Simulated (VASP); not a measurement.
CsI: single point with LDA

Crystal: CsI.

```xyz
2
Lattice="0.0000 3.7291 3.7291 3.7291 0.0000 3.7291 3.7291 3.7291 0.0000" Properties=species:S:1:pos:R:3 pbc="T T T"
Cs    0.0000    0.0000    0.0000
I     3.7291    3.7291    3.7291
```

```
Program             : VASP 6.6.1
Task                : single point
Functional          : LDA
Potentials or basis : VASP PAW LDA potentials, release 64 (Cs_sv, I)
Cutoff              : 500 eV
k mesh              : 6 × 6 × 6
Occupations         : gaussian, width 0.01 eV
Spin                : no spin polarisation
```

* Pressure: 0.0 GPa
* Band gap on the k mesh: 3.83 eV

Levels at points of the mesh, in eV from the valence-band top:
```csv
k point,band 6,band 7,band 8,band 9,band 10,band 11
"(0.00, 0.00, 0.00)",0.00,0.00,0.00,3.83,5.43,5.43
"(0.50, 0.00, 0.00)",-1.06,-0.49,-0.49,5.82,6.40,7.46
"(0.50, 0.50, 0.00)",-0.28,-0.08,-0.08,4.03,6.03,7.06
```

Run time: 10 s on 1 thread of Intel(R) Xeon(R) 6975P-C (Granite Rapids), on a shared host, peak memory 0.19 GiB.

Caveat: spin-orbit coupling is left out, which moves the levels of the heavy elements. A k mesh can miss the band edges.
